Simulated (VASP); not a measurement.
# Nb2SiO3 (P6/mmm) in VASP: relaxation of cell and atoms with PBE

Aim: the relaxation of cell and atoms of Nb2SiO3 with PBE.

Everything below comes from runs of VASP 6.6.1. Logs are shortened: lines on timing, memory, paths and dates and some standing lists are left out, and cuts for length are marked.

**1. The cell of the first run**

It takes space group P6/mmm (No. 191, hexagonal). The conventional cell has a = 3.972 Å, b = 3.972 Å, c = 5.744 Å, α = 90.00°, β = 90.00°, γ = 120.00°. Within 3.1 Å of Nb (site symmetry -6m2) lie 3 Nb at 2.29 Å and 6 O at 3.09 Å. Si (site symmetry 6/mmm) has 6 O at 1.99 Å within 2.6 Å. O (site symmetry mmm) has 4 O at 1.99 Å and 2 Si at 1.99 Å within 2.6 Å.

The cell was generated, and may not be a known phase.

**2. Relaxation of cell and atoms, PBE**

Input file INCAR:

```
SYSTEM = Nb2SiO3
  PREC = Accurate
  ENCUT = 600
  EDIFF = 1E-7
  ISMEAR = 0
  SIGMA = 0.15
  LREAL = .False.
  LASPH = .True.
  NELM = 120
  ALGO = Normal
  ISIF = 3
  LWAVE = .False.
  LCHARG = .False.
  GGA = PE
  IBRION = 2
  NSW = 36
  EDIFFG = -0.08
  GGA_COMPAT = .False.
  NELMIN = 4
```

Input file KPOINTS:

```
Automatic mesh
0
Gamma
  4 4 2
  0 0 0
```

Input file POSCAR:

```
Nb2SiO3
1.0
    3.9722049000      0.0000000000      0.0000000000
   -1.9861024500      3.4400303500      0.0000000000
    0.0000000000      0.0000000000      5.7444583600
Nb Si O
2 1 3
Direct
    0.3333333300      0.6666666700      0.0000000000
    0.6666666700      0.3333333300      0.0000000000
    0.0000000000      0.0000000000      0.5000000000
    0.5000000000      0.0000000000      0.5000000000
    0.0000000000      0.5000000000      0.5000000000
    0.5000000000      0.5000000000      0.5000000000
```

Potentials or basis: VASP PAW PBE potentials, release 64 (Nb_sv, Si, O).

Launch:

```bash
$ cat potpaw_PBE.64/Nb_sv/POTCAR potpaw_PBE.64/Si/POTCAR potpaw_PBE.64/O/POTCAR > POTCAR
$ mpirun -np 1 vasp_std > vasp.out
```

OUTCAR:

```text
SYSTEM = Nb2SiO3
   PREC = Accurate
   ENCUT = 600
   EDIFF = 1E-7
   ISMEAR = 0
   LREAL = .False.
   LASPH = .True.
   NELM = 120
   ISIF = 3
   GGA = PE
   IBRION = 2
   NSW = 36
   EDIFFG = -0.08
   NELMIN = 4

 ion  position               nearest neighbor table
   1  0.333  0.667  0.000-   2 2.29   2 2.29   2 2.29
   2  0.667  0.333  0.000-   1 2.29   1 2.29   1 2.29
   3  0.000  0.000  0.500-   5 1.99   6 1.99   5 1.99   6 1.99   4 1.99   4 1.99
   4  0.500  0.000  0.500-   3 1.99   3 1.99
   5  0.000  0.500  0.500-   3 1.99   3 1.99
   6  0.500  0.500  0.500-   3 1.99   3 1.99

  LATTYP: Found a hexagonal cell.
 ALAT       =     3.9722049000
 C/A-ratio  =     1.4461636559

  Lattice vectors:

 A1 = (   3.9722049000,   0.0000000000,   0.0000000000)
 A2 = (  -1.9861024500,   3.4400303500,   0.0000000000)
 A3 = (   0.0000000000,   0.0000000000,   5.7444583600)

Analysis of symmetry for initial positions (statically):
=====================================================================
 Subroutine PRICEL returns:
 Original cell was already a primitive cell.

 Routine SETGRP: Setting up the symmetry group for a
 hexagonal supercell.

 Subroutine GETGRP returns: Found 24 space group operations
 (whereof 24 operations were pure point group operations)
 out of a pool of 24 trial point group operations.

The static configuration has the point symmetry D_6h.

Analysis of symmetry for dynamics (positions and initial velocities):
=====================================================================
 Subroutine PRICEL returns:
 Original cell was already a primitive cell.

 Routine SETGRP: Setting up the symmetry group for a
 hexagonal supercell.

 Subroutine GETGRP returns: Found 24 space group operations
 (whereof 24 operations were pure point group operations)
 out of a pool of 24 trial point group operations.

The dynamic configuration has the point symmetry D_6h.

 Subroutine INISYM returns: Found 24 space group operations
 (whereof 24 operations are pure point group operations),
 and found     1 'primitive' translations

----------------------------------------------------------------------------------------

                                     Primitive cell

  volume of cell :      78.4952

  direct lattice vectors                    reciprocal lattice vectors
     3.972204900  0.000000000  0.000000000     0.251749350  0.145347555  0.000000000
    -1.986102450  3.440030350  0.000000000     0.000000000  0.290695110  0.000000000
     0.000000000  0.000000000  5.744458360     0.000000000  0.000000000  0.174080816

  length of vectors
     3.972204900  3.972204898  5.744458360     0.290695110  0.290695110  0.174080816

  position of ions in fractional coordinates (direct lattice)
     0.333333330  0.666666670  0.000000000
     0.666666670  0.333333330  0.000000000
     0.000000000  0.000000000  0.500000000
     0.500000000  0.000000000  0.500000000
     0.000000000  0.500000000  0.500000000
     0.500000000  0.500000000  0.500000000

  ion indices of the primitive-cell ions
   primitive index   ion index
                 1           1
                 2           2
                 3           3
                 4           4
                 5           5
                 6           6

----------------------------------------------------------------------------------------

 KPOINTS: Automatic mesh

Automatic generation of k-mesh.
 Grid dimensions read from file:
 generate k-points for:    4    4    2

 Generating k-lattice:

  Cartesian coordinates                     Fractional coordinates (reciprocal lattice)
     0.062937337  0.036336889  0.000000000     0.250000000  0.000000000  0.000000000
     0.000000000  0.072673777  0.000000000     0.000000000  0.250000000  0.000000000
     0.000000000  0.000000000  0.087040408     0.000000000  0.000000000  0.500000000

  Length of vectors
     0.072673777  0.072673777  0.087040408

  Shift w.r.t. Gamma in fractional coordinates (k-lattice)
     0.000000000  0.000000000  0.000000000

 Subroutine IBZKPT returns following result:
 ===========================================

 Found      8 irreducible k-points:

 Following reciprocal coordinates:
            Coordinates               Weight
  0.000000  0.000000  0.000000      1.000000
  0.250000  0.000000  0.000000      6.000000
  0.500000  0.000000  0.000000      3.000000
  0.250000  0.250000  0.000000      6.000000
  0.000000  0.000000  0.500000      1.000000
  0.250000  0.000000  0.500000      6.000000
  0.500000  0.000000  0.500000      3.000000
  0.250000  0.250000  0.500000      6.000000
   k-points           NKPTS =      8   k-points in BZ     NKDIM =      8   number of bands    NBANDS=     28
   number of dos      NEDOS =    301   number of ions     NIONS =      6
   total plane-waves  NPLWV =  49152
   dimension x,y,z NGX =    32 NGY =   32 NGZ =   48
   dimension x,y,z NGXF=    64 NGYF=   64 NGZF=   96
   ions per type =               2   1   3
   NGX,Y,Z   is equivalent  to a cutoff of  13.39, 13.39, 13.89 a.u.
   NGXF,Y,Z  is equivalent  to a cutoff of  26.79, 26.79, 27.78 a.u.
 SYSTEM =  Nb2SiO3
   PREC   = accura    normal or accurate (medium, high low for compatibility)
   ISTART =      0    job   : 0-new  1-cont  2-samecut
   ICHARG =      2    charge: 1-file 2-atom 10-const
   ISPIN  =      1    spin polarized calculation?
   LNONCOLLINEAR =      F non collinear calculations
   LSORBIT =      F    spin-orbit coupling
   LASPH  =      T    aspherical Exc in radial PAW
   ENCUT  =  600.0 eV  44.10 Ry    6.64 a.u.   7.93  7.93 11.47*2*pi/ulx,y,z
   NELM   =    120;   NELMIN=  4; NELMDL= -5     # of ELM steps
   EDIFF  = 0.1E-06   stopping-criterion for ELM
   LREAL  =      F    real-space projection
   EDIFFG = -.8E-01   stopping-criterion for IOM
   NSW    =     36    number of steps for IOM
   IBRION =      2    ionic relax: 0-MD 1-quasi-New 2-CG
   NFREE  =      1    steps in history (QN), initial steepest desc. (CG)
   ISIF   =      3    stress and relaxation
   ISYM   =      2    0-nonsym 1-usesym 2-fastsym
   POTIM  = 0.5000    time-step for ionic-motion
   TEBEG  =    0.0;   TEEND  =   0.0 temperature during run
   PSTRESS=    0.0 pullay stress
   NELECT =      48.0000    total number of electrons
   NUPDOWN=      -1.0000    fix difference up-down
   EMIN   =  10.00;   EMAX   =-10.00  energy-range for DOS
   EFERMI =   0.00;   METHOD = LEGACY
   ISMEAR =     0;   SIGMA  =   0.15  broadening in eV -4-tet -1-fermi 0-gaus
   EFERMI_NEDOS =   21; number of points for ismear=-14 and -15
   IALGO  =     38    algorithm
   IMIX   =      4    mixing-type and parameters
     AMIX     =   0.40;   BMIX     =  1.00
     AMIX_MAG =   1.60;   BMIX_MAG =  1.00
  volume/ion in A,a.u.               =      13.08        88.29
  Fermi-wavevector in a.u.,A,eV,Ry     =   1.389550  2.625869 26.270806  1.930850
  Thomas-Fermi vector in A             =   2.513570
   LORBIT       =      0    0 simple, 1 ext, 2 COOP (PROOUT), +10 PAW based schemes
   GGA     = PE    functional components
   LHFCALC =     F    Hartree Fock is set to
   AEXX    =    0.0000 exact exchange contribution
   IVDW    =     0    specifies the selected vdW correction
   LEPSILON=     F    determine dielectric tensor
   LRPA    =     F    only Hartree local field effects (RPA)
 conjugate gradient relaxation of ions
 non-spin polarized calculation
 Gauss-broadening in eV      SIGMA  =   0.15
  energy-cutoff  :      600.00
  volume of cell :       78.50
 maximum number of plane-waves:      2642
 NGX is ok and might be reduce to    32

--------------------------------------- Ionic step        1  -------------------------------------------

 number of electron      48.0000009 magnetization

 Free energy of the ion-electron system (eV)
  ---------------------------------------------------
  ext. energy  EPLUGINS =         0.00000000
  ---------------------------------------------------
  free energy    TOTEN  =       -33.55506097 eV

  energy without entropy =      -33.48921684  energy(sigma->0) =      -33.52213890

------------------------ aborting loop because EDIFF is reached ----------------------------------------

  FORCE on cell =-STRESS in cart. coord.  units (eV):
  Direction    XX          YY          ZZ          XY          YZ          ZX
  --------------------------------------------------------------------------------------
  -------------------------------------------------------------------------------------
  Total       15.8094871     15.8094871     -6.2191637      0.0000000      0.0000000     -0.0000000
  in kB      322.6898916    322.6898912   -126.9403149      0.0000000      0.0000000     -0.0000000
  external PRESSURE =     172.8131560 kB  Pullay stress =       0.0000000 kB
[... 101 lines left out ...]
  FREE ENERGIE OF THE ION-ELECTRON SYSTEM (eV)
  ---------------------------------------------------
  free  energy   TOTEN  =       -35.5381255319 eV

  energy  without entropy=      -35.4325128567  energy(sigma->0) =      -35.48531919

 E-fermi :   9.1336     XC(G=0): -11.4429

 val. band max:        9.0088905300   @ k =   0.5000   0.0000   0.5000
 cond. band min:       9.2506851556   @ k =   0.5000   0.0000   0.0000
 fundamental gap:      0.2417946256
 Fermi energy:         9.1335601585

 k-point     1 :       0.0000    0.0000    0.0000
  band No.  band energies     occupation
      1     -47.4977      2.00000
      2     -47.4280      2.00000
      3     -23.6258      2.00000
      4     -23.6258      2.00000
      5     -23.6232      2.00000
      6     -23.5177      2.00000
[... 237 lines left out ...]
     27      10.1780      0.00000
     28      10.7777      0.00000

[... ionic steps 4 to 10 ...]

--------------------------------------- Ionic step       11  -------------------------------------------

 number of electron      48.0000016 magnetization

------------------------ aborting loop because EDIFF is reached ----------------------------------------

  FORCE on cell =-STRESS in cart. coord.  units (eV):
  Direction    XX          YY          ZZ          XY          YZ          ZX
  --------------------------------------------------------------------------------------
  -------------------------------------------------------------------------------------
  Total       -0.9224532     -0.9224532      2.0623399      0.0000000      0.0000000     -0.0000000
  in kB      -20.6192920    -20.6192920     46.0988042      0.0000000      0.0000000     -0.0000000
  external PRESSURE =       1.6200734 kB  Pullay stress =       0.0000000 kB
[... 65 lines left out ...]
  energy  without entropy=      -47.9533081320  energy(sigma->0) =      -47.95631648

--------------------------------------- Ionic step       13  -------------------------------------------

 number of electron      47.9999995 magnetization

 Free energy of the ion-electron system (eV)
  ---------------------------------------------------
  ext. energy  EPLUGINS =         0.00000000
  ---------------------------------------------------
  free energy    TOTEN  =       -47.96950837 eV

  energy without entropy =      -47.96704182  energy(sigma->0) =      -47.96827509

 E-fermi :  10.7855     XC(G=0): -12.0854

 val. band max:       10.5270175003   @ k =   0.5000   0.0000   0.0000
 cond. band min:      11.0294443086   @ k =   0.5000   0.0000   0.5000
 fundamental gap:      0.5024268083
 Fermi energy:        10.7854766404

 k-point     1 :       0.0000    0.0000    0.0000
  band No.  band energies     occupation
      1     -45.7116      2.00000
      2     -45.5789      2.00000
      3     -22.0294      2.00000
      4     -22.0294      2.00000
      5     -21.8813      2.00000
      6     -21.6927      2.00000
[... 270 lines left out ...]
  FREE ENERGIE OF THE ION-ELECTRON SYSTEM (eV)
  ---------------------------------------------------
  free  energy   TOTEN  =       -47.9695083663 eV

  energy  without entropy=      -47.9670418156  energy(sigma->0) =      -47.96827509

 reached required accuracy - stopping structural energy minimisation
```

Run time: 7.4 min. Hardware: 1 thread of Intel Xeon 8481C, shared host; peak memory 0.24 GiB.

What came out:

```yaml
Free_energy: -47.9695 eV
Relaxed_volume: 11.91 Å³/atom
Relaxed_cell: a = 5.055 Å, b = 5.055 Å, c = 3.229 Å, α = 90.00°, β = 90.00°, γ = 120.00°
Space_group_after_relaxing_to_0.1_Å: P6/mmm (No. 191)
Pressure_after_relaxing: 0.0 GPa
Band_gap_on_the_k_mesh: 0.50 eV (least direct gap 0.52 eV)
```

Final structure:
```
Nb Si O
1.0
     5.05452    0.00000    0.00000
    -2.52726    4.37735    0.00000
     0.00000    0.00000    3.22880
Nb Si O
2 1 3
Direct
  0.33333 0.66667 0.00000
  0.66667 0.33333 0.00000
  0.00000 0.00000 0.50000
  0.50000 0.00000 0.50000
  0.00000 0.50000 0.50000
  0.50000 0.50000 0.50000
```

Caveat: the k points lie up to 0.97 Å⁻¹ apart in the final cell, too coarse for converged energies, forces and pressures; semilocal functionals underestimate gaps, and a narrow one can read as zero; a cell axis changed by over 15 % at a fixed basis, so the end point is rough. A k mesh can miss the band edges.
